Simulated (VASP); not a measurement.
# MgSe (e600) (I-4m2) in VASP: further runs

Runs on MgSe (e600). Level: PBEsol. Tasks: single point.

Everything below comes from runs of VASP 6.6.1. Logs are shortened: lines on timing, memory, paths and dates and some standing lists are left out, and cuts for length are marked.

## 1. The cell of the first run

The structure is tetragonal, space group I-4m2 (No. 119). The conventional cell has a = 4.156 Å, b = 4.156 Å, c = 5.993 Å, α = 90.00°, β = 90.00°, γ = 90.00°. Mg (site symmetry -4m2) has 4 Se at 2.56 Å within 3.4 Å. Within 3.4 Å of Se (site symmetry -4m2) lie 4 Mg at 2.56 Å.

## 2. Single point, PBEsol (strained cell)

INCAR reads:

```
PREC = Accurate ; ENCUT = 600
EDIFF = 1E-6 ; ISMEAR = 0
SIGMA = 0.02 ; LREAL = False
LASPH = True ; NELM = 120
ALGO = Normal ; ISIF = 2
LWAVE = False ; LCHARG = False
GGA = PS ; NBANDS = 11
GGA_COMPAT = False
```

KPOINTS reads:

```
regular mesh
0
Gamma
  6 6 6
```

POSCAR reads:

```
MgSe
1.0
    0.0000000000      2.9388459905      2.9963177291
    2.9388459905      0.0000000000      2.9963177291
    2.9388459905      2.9388459905      0.0000000000
Mg Se
1 1
Direct
    0.0000000000      0.0000000000      0.0000000000
    0.2500000000      0.2500000000      0.2500000000
```

Potentials or basis: VASP PAW PBE potentials, release 64 (Mg, Se).

Command:

```console
> cat potpaw_PBE.64/Mg/POTCAR potpaw_PBE.64/Se/POTCAR > POTCAR
> mpirun -np 1 vasp_std > vasp.out
```

OUTCAR:

```text
PREC = Accurate
   ENCUT = 600
   EDIFF = 1E-6
   ISMEAR = 0
   LREAL = False
   LASPH = True
   NELM = 120
   ISIF = 2
   GGA = PS

 ion  position               nearest neighbor table
   1  0.000  0.000  0.000-   2 2.56   2 2.56   2 2.56   2 2.56
   2  0.250  0.250  0.250-   1 2.56   1 2.56   1 2.56   1 2.56

  LATTYP: Found a body centered tetragonal cell.
 ALAT       =     4.1561558575
 C/A-ratio  =     1.4418697623

  Lattice vectors:

 A1 = (  -2.9388459905,   0.0000000000,   2.9963177291)
 A2 = (   2.9388459905,   0.0000000000,   2.9963177291)
 A3 = (   0.0000000000,   2.9388459905,  -2.9963177291)

Analysis of symmetry for initial positions (statically):
=====================================================================
 Subroutine PRICEL returns:
 Original cell was already a primitive cell.

 Routine SETGRP: Setting up the symmetry group for a
 body centered tetragonal supercell.

 Subroutine GETGRP returns: Found  8 space group operations
 (whereof  8 operations were pure point group operations)
 out of a pool of 16 trial point group operations.

The static configuration has the point symmetry D_2d.

Analysis of symmetry for dynamics (positions and initial velocities):
=====================================================================
 Subroutine PRICEL returns:
 Original cell was already a primitive cell.

 Routine SETGRP: Setting up the symmetry group for a
 body centered tetragonal supercell.

 Subroutine GETGRP returns: Found  8 space group operations
 (whereof  8 operations were pure point group operations)
 out of a pool of 16 trial point group operations.

The dynamic configuration has the point symmetry D_2d.

 Subroutine INISYM returns: Found  8 space group operations
 (whereof  8 operations are pure point group operations),
 and found     1 'primitive' translations

----------------------------------------------------------------------------------------

                                     Primitive cell

  volume of cell :      51.7573

  direct lattice vectors                    reciprocal lattice vectors
     0.000000000  2.938845990  2.996317729    -0.170134809  0.170134809  0.166871489
     2.938845990  0.000000000  2.996317729     0.170134809 -0.170134809  0.166871489
     2.938845990  2.938845990  0.000000000     0.170134809  0.170134809 -0.166871489

  length of vectors
     4.196991266  4.196991266  4.156155857     0.292810177  0.292810177  0.292810177

  position of ions in fractional coordinates (direct lattice)
     0.000000000  0.000000000  0.000000000
     0.250000000  0.250000000  0.250000000

  ion indices of the primitive-cell ions
   primitive index   ion index
                 1           1
                 2           2

----------------------------------------------------------------------------------------

 KPOINTS: regular mesh

Automatic generation of k-mesh.
 Grid dimensions read from file:
 generate k-points for:    6    6    6

 Generating k-lattice:

  Cartesian coordinates                     Fractional coordinates (reciprocal lattice)
    -0.028355801  0.028355801  0.027811915     0.166666667 -0.000000000  0.000000000
     0.028355801 -0.028355801  0.027811915    -0.000000000  0.166666667  0.000000000
     0.028355801  0.028355801 -0.027811915     0.000000000  0.000000000  0.166666667

  Length of vectors
     0.048801696  0.048801696  0.048801696

  Shift w.r.t. Gamma in fractional coordinates (k-lattice)
     0.000000000  0.000000000  0.000000000

 Subroutine IBZKPT returns following result:
 ===========================================

 Found     30 irreducible k-points:

 Following reciprocal coordinates:
            Coordinates               Weight
  0.000000  0.000000  0.000000      1.000000
  0.166667  0.000000  0.000000      8.000000
  0.333333  0.000000  0.000000      8.000000
  0.500000  0.000000  0.000000      4.000000
  0.166667  0.166667  0.000000      2.000000
  0.333333  0.166667  0.000000      8.000000
[... 16 lines left out ...]
  0.333333  0.000000  0.333333      4.000000
  0.500000  0.000000  0.333333     16.000000
 [... further k-points ...]
   k-points           NKPTS =     30   k-points in BZ     NKDIM =     30   number of bands    NBANDS=     11
   number of dos      NEDOS =    301   number of ions     NIONS =      2
   total plane-waves  NPLWV =  46656
   dimension x,y,z NGX =    36 NGY =   36 NGZ =   36
   dimension x,y,z NGXF=    72 NGYF=   72 NGZF=   72
   ions per type =               1   1
   NGX,Y,Z   is equivalent  to a cutoff of  14.26, 14.26, 14.40 a.u.
   NGXF,Y,Z  is equivalent  to a cutoff of  28.52, 28.52, 28.80 a.u.
 SYSTEM =  unknown system
   PREC   = accura    normal or accurate (medium, high low for compatibility)
   ISTART =      0    job   : 0-new  1-cont  2-samecut
   ICHARG =      2    charge: 1-file 2-atom 10-const
   ISPIN  =      1    spin polarized calculation?
   LNONCOLLINEAR =      F non collinear calculations
   LSORBIT =      F    spin-orbit coupling
   LASPH  =      T    aspherical Exc in radial PAW
   ENCUT  =  600.0 eV  44.10 Ry    6.64 a.u.   8.38  8.38  8.30*2*pi/ulx,y,z
   NELM   =    120;   NELMIN=  2; NELMDL= -5     # of ELM steps
   EDIFF  = 0.1E-05   stopping-criterion for ELM
   LREAL  =      F    real-space projection
   EDIFFG = 0.1E-04   stopping-criterion for IOM
   NSW    =      0    number of steps for IOM
   IBRION =     -1    ionic relax: 0-MD 1-quasi-New 2-CG
   NFREE  =      0    steps in history (QN), initial steepest desc. (CG)
   ISIF   =      2    stress and relaxation
   ISYM   =      2    0-nonsym 1-usesym 2-fastsym
   POTIM  = 0.5000    time-step for ionic-motion
   TEBEG  =    0.0;   TEEND  =   0.0 temperature during run
   PSTRESS=    0.0 pullay stress
   NELECT =       8.0000    total number of electrons
   NUPDOWN=      -1.0000    fix difference up-down
   EMIN   =  10.00;   EMAX   =-10.00  energy-range for DOS
   EFERMI =   0.00;   METHOD = LEGACY
   ISMEAR =     0;   SIGMA  =   0.02  broadening in eV -4-tet -1-fermi 0-gaus
   EFERMI_NEDOS =   21; number of points for ismear=-14 and -15
   IALGO  =     38    algorithm
   IMIX   =      4    mixing-type and parameters
     AMIX     =   0.40;   BMIX     =  1.00
     AMIX_MAG =   1.60;   BMIX_MAG =  1.00
  volume/ion in A,a.u.               =      25.88       174.64
  Fermi-wavevector in a.u.,A,eV,Ry     =   0.878579  1.660274 10.502360  0.771902
  Thomas-Fermi vector in A             =   1.998685
   LORBIT       =      0    0 simple, 1 ext, 2 COOP (PROOUT), +10 PAW based schemes
   GGA     = PS    functional components
   LHFCALC =     F    Hartree Fock is set to
   AEXX    =    0.0000 exact exchange contribution
   IVDW    =     0    specifies the selected vdW correction
   LEPSILON=     F    determine dielectric tensor
   LRPA    =     F    only Hartree local field effects (RPA)
 non-spin polarized calculation
 Gauss-broadening in eV      SIGMA  =   0.02
  energy-cutoff  :      600.00
  volume of cell :       51.76
 maximum number of plane-waves:      1750
 NGX is ok and might be reduce to    36
   NGX = 17   NGY = 17   NGZ = 17

 number of electron       8.0000000 magnetization

 Free energy of the ion-electron system (eV)
  ---------------------------------------------------
  ext. energy  EPLUGINS =         0.00000000
  ---------------------------------------------------
  free energy    TOTEN  =        -8.00331686 eV

  energy without entropy =       -8.00331686  energy(sigma->0) =       -8.00331686

 E-fermi :   0.8091     XC(G=0):  -8.4136

 val. band max:        0.6933993042   @ k =   0.0000   0.0000   0.0000
 cond. band min:       3.2403375708   @ k =   0.0000   0.0000   0.0000
 fundamental gap:      2.5469382666
 Fermi energy:         0.8091036157

 k-point     1 :       0.0000    0.0000    0.0000
  band No.  band energies     occupation
      1     -10.9999      2.00000
      2       0.6380      2.00000
      3       0.6934      2.00000
      4       0.6934      2.00000
      5       3.2403      0.00000
      6       7.7636      0.00000
      7       7.7752      0.00000
      8       7.7752      0.00000
      9      10.7869      0.00000
     10      11.1258      0.00000
     11      12.3169      0.00000

 k-point     2 :       0.1667    0.0000    0.0000
  band No.  band energies     occupation
      1     -10.8688      2.00000
      2      -0.5475      2.00000
      3       0.5431      2.00000
      4       0.5986      2.00000
      5       4.3486      0.00000
      6       7.5722      0.00000
      7       8.0088      0.00000
      8       8.0512      0.00000
      9      10.1318      0.00000
     10      10.3340      0.00000
     11      11.9552      0.00000

 k-point     3 :       0.3333    0.0000    0.0000
  band No.  band energies     occupation
      1     -10.5792      2.00000
      2      -2.0300      2.00000
      3       0.3402      2.00000
      4       0.4285      2.00000
      5       4.9098      0.00000
      6       7.7300      0.00000
      7       7.8979      0.00000
      8       8.3231      0.00000
      9      11.0979      0.00000
     10      11.1031      0.00000
     11      11.3696      0.00000
[... 267 lines left out ...]
 k-point    23 :       0.3333    0.0000    0.3333
  band No.  band energies     occupation
      1     -10.4342      2.00000
      2      -1.8182      2.00000
      3      -0.2585      2.00000
      4      -0.2501      2.00000
      5       4.6772      0.00000
      6       5.8637      0.00000
      7       9.3782      0.00000
      8      10.1933      0.00000
      9      10.4831      0.00000
     10      12.6864      0.00000
     11      15.5469      0.00000

 k-point    24 :       0.5000    0.0000    0.3333
  band No.  band energies     occupation
      1     -10.2714      2.00000
      2      -2.1154      2.00000
      3      -0.8408      2.00000
      4      -0.3317      2.00000
      5       4.6185      0.00000
      6       6.2805      0.00000
      7       9.4546      0.00000
      8      10.3083      0.00000
      9      11.5855      0.00000
     10      13.6093      0.00000
     11      14.5062      0.00000

 [... further k-points ...]

------------------------ aborting loop because EDIFF is reached ----------------------------------------

  FORCE on cell =-STRESS in cart. coord.  units (eV):
  Direction    XX          YY          ZZ          XY          YZ          ZX
  --------------------------------------------------------------------------------------
  -------------------------------------------------------------------------------------
  Total        0.2055499      0.2055499      0.0968685      0.0000000      0.0000000      0.0000000
  in kB        6.3629167      6.3629167      2.9986213      0.0000000      0.0000000      0.0000000
  external PRESSURE =       5.2414849 kB  Pullay stress =       0.0000000 kB

 VOLUME and BASIS-vectors are now :
 -----------------------------------------------------------------------------
  energy-cutoff  :      600.00
  volume of cell :       51.76
      direct lattice vectors                 reciprocal lattice vectors
     0.000000000  2.938845990  2.996317729    -0.170134809  0.170134809  0.166871489
     2.938845990  0.000000000  2.996317729     0.170134809 -0.170134809  0.166871489
     2.938845990  2.938845990  0.000000000     0.170134809  0.170134809 -0.166871489

 POSITION                                       TOTAL-FORCE (eV/Angst)
 -----------------------------------------------------------------------------------
      0.00000      0.00000      0.00000         0.000000      0.000000      0.000000
      1.46942      1.46942      1.49816        -0.000000     -0.000000     -0.000000
 -----------------------------------------------------------------------------------
    total drift:                                0.000000      0.000000      0.000000

  FREE ENERGIE OF THE ION-ELECTRON SYSTEM (eV)
  ---------------------------------------------------
  free  energy   TOTEN  =        -8.0033168610 eV

  energy  without entropy=       -8.0033168610  energy(sigma->0) =       -8.00331686
```

It took 21 s on 1 thread of Intel Xeon Platinum 8488C (Sapphire Rapids), shared host; peak memory 0.2 GiB.

What came out:

```yaml
Free_energy: -8.0033 eV
Pressure: 0.5 GPa
Band_gap_on_the_k_mesh: 2.55 eV, direct
```

Stress tensor (GPa, compression positive):
```
0.64 0.00 0.00
0.00 0.64 0.00
0.00 0.00 0.30
```

Levels at points of the mesh, in eV from the valence-band top:
```csv
k point,band 2,band 3,band 4,band 5,band 6,band 7
"(0.00, 0.00, 0.00)",-0.06,0.00,0.00,2.55,7.07,7.08
"(0.50, 0.00, 0.00)",-3.32,-0.44,-0.34,4.15,6.78,6.95
"(0.50, 0.50, 0.00)",-3.09,-1.10,-1.10,3.28,4.91,10.58
"(0.50, 0.00, 0.50)",-3.00,-1.20,-1.19,3.24,4.77,10.78
```

Caveat: the cell differs from its parent crystal (strained cell); the PAW data sets were made with another functional, which shifts forces and pressure a little.

(Part 1 of 2 ends here.)
